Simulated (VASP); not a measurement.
# LaTi6O16 (a cell with a defect) in VASP: single point with PBE

Aim: the single point of LaTi6O16 (a cell with a defect) with PBE.

All numbers are computed with VASP 6.6.1; they aren't measurements. Logs are shortened: lines on timing, memory, paths and dates and some standing lists are left out, and cuts for length are marked.

### 1 The cell of the first run

The cell holds a defect, 23 atoms: a = 6.567 Å, b = 6.567 Å, c = 5.927 Å, α = 90.00°, β = 90.00°, γ = 90.00°.

### 2 Single point, PBE, collinear spin

The input, INCAR:

```
SYSTEM = LaTi6O16
ALGO = Normal ; EDIFF = 1E-6
ENCUT = 520 ; GGA = PE
GGA_COMPAT = .False. ; ISIF = 2
ISMEAR = -1 ; ISPIN = 2
LASPH = .True. ; LCHARG = .True.
LELF = .True. ; LMAXMIX = 6
LORBIT = 11 ; LREAL = .False.
LVHAR = .True. ; LWAVE = .False.
MAGMOM = 0 0 0 -0.01 -0.02 0 0.21 0 0.02 0.02 0.01 0.02 0.04 0.02 0.01 0.07 0.02 0.49 0.01 0.02 0 0.05 0 ; NBANDS = 110
NELECT = 183.0 ; NELM = 200
NUPDOWN = 1.0 ; PREC = Accurate
SIGMA = 0.01
```

The input, KPOINTS:

```
k-points
0
Gamma
  1 1 1
  0 0 0
```

The input, POSCAR:

```
LaTi6O16
1.0
    4.6435389800      4.6435389800      0.0000000000
   -4.6435389800      4.6435389800      0.0000000000
    0.0000000000      0.0000000000      5.9273749100
Ti O La
6 16 1
Direct
   -0.1562362724      0.4261272115     -0.0121655057
    0.5237370889     -0.0236392959     -0.0260034904
    0.0475140268     -0.0563015201      0.2256445239
   -0.0252685328      0.5015291489      0.5029127594
    0.5605630141      0.0139044030      0.4553874751
    0.0356042753      0.0423362867      0.7277646638
    0.2161168575      0.5057920669      0.3675664367
    0.7279008120     -0.0588167395      0.2281623557
   -0.0168176084      0.1661004375      0.0341546438
    0.4467131915      0.7293501051     -0.0153609956
    0.0533206398      0.8025550413     -0.0199843990
    0.6054569336      0.2873959146     -0.0044673139
    0.3223694056      0.0294054014      0.2611273415
    0.8210858410      0.5614693657      0.2503768621
    0.0849126722      0.4276400083      0.8046686295
    0.7196630102     -0.0241313264      0.7466107778
   -0.0231245998      0.2004812628      0.4824246901
    0.4633010927      0.7521304821      0.5212797095
    0.0398094394      0.8151630862      0.5318844059
    0.5840624351      0.2804690682      0.4647176847
    0.3150336590      0.0793360292      0.7681528589
    0.7631730227      0.5717581075      0.7359812891
    0.4179025101      0.4654345941      0.7185295948
```

Potentials or basis: VASP PAW PBE potentials, release 64 (Ti_sv, O, La).

Run with:

```console
$ cat potpaw_PBE.64/Ti_sv/POTCAR potpaw_PBE.64/O/POTCAR potpaw_PBE.64/La/POTCAR > POTCAR
$ mpirun -np 1 vasp_gam > vasp.out
```

OUTCAR:

```text
SYSTEM = LaTi6O16
   EDIFF = 1E-6
   ENCUT = 520
   GGA = PE
   ISIF = 2
   ISMEAR = -1
   ISPIN = 2
   LASPH = .True.
   LORBIT = 11
   LREAL = .False.
   NELECT = 183.0
   NELM = 200
   NUPDOWN = 1.0
   PREC = Accurate

 ion  position               nearest neighbor table
   1  0.844  0.426  0.988-  14 1.80  12 1.81  22 1.85  15 1.92   9 1.96  23 3.23
   2  0.524  0.976  0.974-  10 1.70  16 1.86  21 1.96   8 2.03  12 2.12  13 2.18   5 2.87
   3  0.048  0.944  0.226-  11 1.73   9 1.90  13 1.90  19 2.00   8 2.10  17 2.32
   4  0.975  0.502  0.503-   7 1.78  14 1.85  17 1.98  15 1.99  22 2.01  19 2.11  23 3.19
   5  0.561  0.014  0.455-  20 1.76   8 1.80  18 1.88  13 1.94  16 2.03   2 2.87
   6  0.036  0.042  0.728-  17 1.83  21 1.87  19 1.89   9 2.02  16 2.12  11 2.17
   7  0.216  0.506  0.368-   4 1.78  23 2.48
   8  0.728  0.941  0.228-   5 1.80   2 2.03   3 2.10
   9  0.983  0.166  0.034-   3 1.90   1 1.96   6 2.02
  10  0.447  0.729  0.985-   2 1.70  23 2.35
  11  0.053  0.803  0.980-   3 1.73   6 2.17
  12  0.605  0.287  0.996-   1 1.81   2 2.12  23 2.36
  13  0.322  0.029  0.261-   3 1.90   5 1.94   2 2.18
  14  0.821  0.561  0.250-   1 1.80   4 1.85
  15  0.085  0.428  0.805-   1 1.92   4 1.99  23 2.26
  16  0.720  0.976  0.747-   2 1.86   5 2.03   6 2.12
  17  0.977  0.200  0.482-   6 1.83   4 1.98   3 2.32
  18  0.463  0.752  0.521-   5 1.88  23 2.24
  19  0.040  0.815  0.532-   6 1.89   3 2.00   4 2.11
  20  0.584  0.280  0.465-   5 1.76  23 2.22
  21  0.315  0.079  0.768-   6 1.87   2 1.96  23 2.64
  22  0.763  0.572  0.736-   1 1.85   4 2.01  23 2.37
  23  0.418  0.465  0.719-  20 2.22  18 2.24  15 2.26  10 2.35  12 2.36  22 2.37   7 2.48  21 2.64
                             4 3.19   1 3.23

  LATTYP: Found a simple tetragonal cell.
 ALAT       =     6.5669558029
 C/A-ratio  =     0.9026061828

  Lattice vectors:

 A1 = (   4.6435389800,   4.6435389800,   0.0000000000)
 A2 = (  -4.6435389800,   4.6435389800,   0.0000000000)
 A3 = (   0.0000000000,   0.0000000000,   5.9273749100)

Analysis of symmetry for initial positions (statically):
=====================================================================
 Subroutine PRICEL returns:
 Original cell was already a primitive cell.

 Routine SETGRP: Setting up the symmetry group for a
 simple tetragonal supercell.

 Subroutine GETGRP returns: Found  1 space group operations
 (whereof  1 operations were pure point group operations)
 out of a pool of 16 trial point group operations.

The static configuration has the point symmetry C_1 .

Analysis of symmetry for dynamics (positions and initial velocities):
=====================================================================
 Subroutine PRICEL returns:
 Original cell was already a primitive cell.

 Routine SETGRP: Setting up the symmetry group for a
 simple tetragonal supercell.

 Subroutine GETGRP returns: Found  1 space group operations
 (whereof  1 operations were pure point group operations)
 out of a pool of 16 trial point group operations.

The dynamic configuration has the point symmetry C_1 .

Analysis of structural, dynamic, and magnetic symmetry:
=====================================================================
 Subroutine PRICEL returns:
 Original cell was already a primitive cell.

 Routine SETGRP: Setting up the symmetry group for a
 simple tetragonal supercell.

 Subroutine GETGRP returns: Found  1 space group operations
 (whereof  1 operations were pure point group operations)
 out of a pool of 16 trial point group operations.

The overall configuration has the point symmetry C_1 .

 Subroutine INISYM returns: Found  1 space group operations
 (whereof  1 operations are pure point group operations),
 and found     1 'primitive' translations

----------------------------------------------------------------------------------------

                                     Primitive cell

  volume of cell :     255.6175

  direct lattice vectors                    reciprocal lattice vectors
     4.643538980  4.643538980  0.000000000     0.107676495  0.107676495  0.000000000
    -4.643538980  4.643538980  0.000000000    -0.107676495  0.107676495  0.000000000
     0.000000000  0.000000000  5.927374910     0.000000000  0.000000000  0.168708748

  length of vectors
     6.566955803  6.566955803  5.927374910     0.152277559  0.152277559  0.168708748

  position of ions in fractional coordinates (direct lattice)
     0.843763728  0.426127212  0.987834494
     0.523737089  0.976360704  0.973996510
     0.047514027  0.943698480  0.225644524
     0.974731467  0.501529149  0.502912759
     0.560563014  0.013904403  0.455387475
     0.035604275  0.042336287  0.727764664
[... 15 lines left out ...]
     0.763173023  0.571758108  0.735981289
     0.417902510  0.465434594  0.718529595

  ion indices of the primitive-cell ions
   primitive index   ion index
                 1           1
                 2           2
                 3           3
                 4           4
                 5           5
                 6           6
[... 15 lines left out ...]
                22          22
                23          23

----------------------------------------------------------------------------------------

 KPOINTS: k-points

Automatic generation of k-mesh.
 Grid dimensions read from file:
 generate k-points for:    1    1    1

 Generating k-lattice:

  Cartesian coordinates                     Fractional coordinates (reciprocal lattice)
     0.107676495  0.107676495  0.000000000     1.000000000  0.000000000  0.000000000
    -0.107676495  0.107676495  0.000000000     0.000000000  1.000000000  0.000000000
     0.000000000  0.000000000  0.168708748     0.000000000  0.000000000  1.000000000

  Length of vectors
     0.152277559  0.152277559  0.168708748

  Shift w.r.t. Gamma in fractional coordinates (k-lattice)
     0.000000000  0.000000000  0.000000000

 Subroutine IBZKPT returns following result:
 ===========================================

 Found      1 irreducible k-points:

 Following reciprocal coordinates:
            Coordinates               Weight
  0.000000  0.000000  0.000000      1.000000
   k-points           NKPTS =      1   k-points in BZ     NKDIM =      1   number of bands    NBANDS=    110
   number of dos      NEDOS =    301   number of ions     NIONS =     23
   total plane-waves  NPLWV = 120000
   dimension x,y,z NGX =    50 NGY =   50 NGZ =   48
   dimension x,y,z NGXF=   100 NGYF=  100 NGZF=   96
   ions per type =               6  16   1
   NGX,Y,Z   is equivalent  to a cutoff of  12.66, 12.66, 13.46 a.u.
   NGXF,Y,Z  is equivalent  to a cutoff of  25.32, 25.32, 26.93 a.u.
 SYSTEM =  LaTi6O16
   PREC   = accura    normal or accurate (medium, high low for compatibility)
   ISTART =      0    job   : 0-new  1-cont  2-samecut
   ICHARG =      2    charge: 1-file 2-atom 10-const
   ISPIN  =      2    spin polarized calculation?
   LNONCOLLINEAR =      F non collinear calculations
   LSORBIT =      F    spin-orbit coupling
   LASPH  =      T    aspherical Exc in radial PAW
   ENCUT  =  520.0 eV  38.22 Ry    6.18 a.u.  12.21 12.21 11.02*2*pi/ulx,y,z
   NELM   =    200;   NELMIN=  2; NELMDL= -5     # of ELM steps
   EDIFF  = 0.1E-05   stopping-criterion for ELM
   LREAL  =      F    real-space projection
   EDIFFG = 0.1E-04   stopping-criterion for IOM
   NSW    =      0    number of steps for IOM
   IBRION =     -1    ionic relax: 0-MD 1-quasi-New 2-CG
   NFREE  =      0    steps in history (QN), initial steepest desc. (CG)
   ISIF   =      2    stress and relaxation
   ISYM   =      2    0-nonsym 1-usesym 2-fastsym
   POTIM  = 0.5000    time-step for ionic-motion
   TEBEG  =    0.0;   TEEND  =   0.0 temperature during run
   PSTRESS=    0.0 pullay stress
   NELECT =     183.0000    total number of electrons
   NUPDOWN=       1.0000    fix difference up-down
   EMIN   =  10.00;   EMAX   =-10.00  energy-range for DOS
   EFERMI =   0.00;   METHOD = LEGACY
   ISMEAR =    -1;   SIGMA  =   0.01  broadening in eV -4-tet -1-fermi 0-gaus
   EFERMI_NEDOS =   21; number of points for ismear=-14 and -15
   IALGO  =     38    algorithm
   IMIX   =      4    mixing-type and parameters
     AMIX     =   0.40;   BMIX     =  1.00
     AMIX_MAG =   1.60;   BMIX_MAG =  1.00
  volume/ion in A,a.u.               =      11.11        75.00
  Fermi-wavevector in a.u.,A,eV,Ry     =   1.464519  2.767540 29.181990  2.144816
  Thomas-Fermi vector in A             =   2.580485
   LORBIT       =     11    0 simple, 1 ext, 2 COOP (PROOUT), +10 PAW based schemes
   GGA     = PE    functional components
   LHFCALC =     F    Hartree Fock is set to
   AEXX    =    0.0000 exact exchange contribution
   IVDW    =     0    specifies the selected vdW correction
   LEPSILON=     F    determine dielectric tensor
   LRPA    =     F    only Hartree local field effects (RPA)
 spin polarized calculation
  energy-cutoff  :      520.00
  volume of cell :      255.62
 maximum number of plane-waves:      3432
 NGX is ok and might be reduce to    50
   NGX = 25   NGY = 25   NGZ = 23

 number of electron     183.0000015 magnetization       1.0000002

 Free energy of the ion-electron system (eV)
  ---------------------------------------------------
  ext. energy  EPLUGINS =         0.00000000
  ---------------------------------------------------
  free energy    TOTEN  =      -168.05586758 eV

  energy without entropy =     -168.05586758  energy(sigma->0) =     -168.05586758

 E-fermi :   4.6297     XC(G=0): -11.2076

 val. band max:        4.3078457369   @ k =   0.0000   0.0000   0.0000
 cond. band min:       4.9574667060   @ k =   0.0000   0.0000   0.0000
 fundamental gap:      0.6496209691
 Fermi energy:         4.5309185308

 spin component 1

 k-point     1 :       0.0000    0.0000    0.0000
  band No.  band energies     occupation
      1     -52.2912      1.00000
      2     -51.8919      1.00000
      3     -51.8754      1.00000
      4     -51.7474      1.00000
      5     -51.5219      1.00000
      6     -51.3753      1.00000
[... 95 lines left out ...]
    102       8.3535      0.00000
    103       8.4353      0.00000
 Fermi energy:         4.6297269708

 spin component 2

 k-point     1 :       0.0000    0.0000    0.0000
  band No.  band energies     occupation
      1     -52.2955      1.00000
      2     -51.9071      1.00000
      3     -51.8787      1.00000
      4     -51.7520      1.00000
      5     -51.5255      1.00000
      6     -51.3984      1.00000
[... 95 lines left out ...]
    102       8.3644      0.00000
    103       8.4455      0.00000
 [bands above 103 left out]

------------------------ aborting loop because EDIFF is reached ----------------------------------------

  FORCE on cell =-STRESS in cart. coord.  units (eV):
  Direction    XX          YY          ZZ          XY          YZ          ZX
  --------------------------------------------------------------------------------------
  -------------------------------------------------------------------------------------
  Total       69.9358653     65.2403732     59.9085149     -0.3605807     -0.9012356     -2.1757702
  in kB      438.3489298    408.9181947    375.4987986     -2.2600731     -5.6488278    -13.6374454
  external PRESSURE =     407.5886410 kB  Pullay stress =       0.0000000 kB

 VOLUME and BASIS-vectors are now :
 -----------------------------------------------------------------------------
  energy-cutoff  :      520.00
  volume of cell :      255.62
      direct lattice vectors                 reciprocal lattice vectors
     4.643538980  4.643538980  0.000000000     0.107676495  0.107676495  0.000000000
    -4.643538980  4.643538980  0.000000000    -0.107676495  0.107676495  0.000000000
     0.000000000  0.000000000  5.927374910     0.000000000  0.000000000  0.168708748

 POSITION                                       TOTAL-FORCE (eV/Angst)
 -----------------------------------------------------------------------------------
      1.93931      5.89679      5.85527         0.006859     -0.006517      0.010144
     -2.10178      6.96576      5.77324        -0.092063      0.122918      0.021323
     -4.16147      4.60273      1.33748        -0.070849      0.029591      0.121696
      2.19733      6.85507      2.98095        -0.041673     -0.041339      0.025559
      2.53843      2.66756      2.69925        -0.003614     -0.015932      0.040687
     -0.03126      0.36192      4.31373        -0.012192     -0.031209      0.037915
[... 15 lines left out ...]
      0.88884      6.19880      4.36244        -0.061040     -0.014188     -0.023909
     -0.22072      4.10181      4.25899        -0.001477      0.008769     -0.011081
 -----------------------------------------------------------------------------------
    total drift:                               -0.000990     -0.000064      0.000748

  FREE ENERGIE OF THE ION-ELECTRON SYSTEM (eV)
  ---------------------------------------------------
  free  energy   TOTEN  =      -168.0558675783 eV

  energy  without entropy=     -168.0558675783  energy(sigma->0) =     -168.05586758

 total charge

# of ion       s       p       d       f       tot
--------------------------------------------------
    1        2.262   6.333   2.113   0.000  10.708
    2        2.241   6.332   2.034   0.000  10.606
    3        2.233   6.305   2.032   0.000  10.569
    4        2.245   6.334   1.975   0.000  10.554
    5        2.251   6.349   2.099   0.000  10.699
    6        2.227   6.301   1.940   0.000  10.467
[... 15 lines left out ...]
   22        1.585   3.519   0.000   0.000   5.104
   23        2.037   5.748   0.871   0.395   9.050
--------------------------------------------------
tot         40.811  99.919  13.064   0.395 154.189

 magnetization (x)

# of ion       s       p       d       f       tot
--------------------------------------------------
    1       -0.000  -0.000  -0.004   0.000  -0.004
    2       -0.000  -0.000  -0.004   0.000  -0.005
    3       -0.000  -0.000  -0.003   0.000  -0.003
    4       -0.000   0.002  -0.016   0.000  -0.015
    5       -0.001  -0.000  -0.024   0.000  -0.025
    6        0.000  -0.000  -0.004   0.000  -0.004
[... 15 lines left out ...]
   22        0.001   0.046   0.000   0.000   0.046
   23       -0.000   0.001  -0.008   0.000  -0.007
--------------------------------------------------
tot          0.013   0.892  -0.064   0.000   0.842
```

It took 5.3 min on 1 thread of Intel Xeon 8481C, shared host; peak memory 0.43 GiB.

Results:

| Item | Value |
| --- | --- |
| Free energy | -168.0559 eV |
| Largest force | 0.180 eV/Å |
| Net moment | 1.00 μB per cell |
| Site moments | Ti -0.00, -0.01, -0.03 (each value once); O +0.19, +0.00, +0.02, +0.01, +0.03, +0.07, +0.44, +0.05 (each value once); La -0.01 μB |
| Valence electrons inside the program's atomic spheres | Ti 10.71, 10.61, 10.57, 10.55, 10.70, 10.47; O 5.01, 5.13, 5.09, 5.07, 5.11, 5.10, 5.12 (each value once); La 9.05 |

Forces on the atoms (eV/Å):
```
Ti   0.007 -0.007  0.010
Ti  -0.092  0.123  0.021
Ti  -0.071  0.030  0.122
Ti  -0.042 -0.041  0.026
Ti  -0.004 -0.016  0.041
Ti  -0.012 -0.031  0.038
O    0.063  0.065 -0.032
O    0.056  0.023 -0.041
O   -0.005  0.017  0.014
O    0.087 -0.155 -0.023
O    0.073 -0.063 -0.117
O   -0.017 -0.040 -0.013
O   -0.001  0.001 -0.002
O   -0.040  0.019  0.019
O    0.064  0.055  0.000
O    0.023  0.006 -0.015
O   -0.038  0.015 -0.062
O    0.031 -0.069  0.028
O    0.043 -0.040 -0.001
O   -0.074  0.066  0.027
O    0.012  0.048 -0.005
O   -0.061 -0.014 -0.024
La  -0.001  0.009 -0.011
```

Caveat: the k points lie up to 1.06 Å⁻¹ apart, too coarse for converged energies, forces and pressures; the cell carries a net charge on a neutralising background, which shifts energy and pressure; the cell is charged against a uniform background, so pressure and absolute levels hang on convention; spin-orbit coupling is left out, which moves the levels of the heavy elements; the total moment is fixed, so each spin has its own Fermi level and the state may be an excited one.
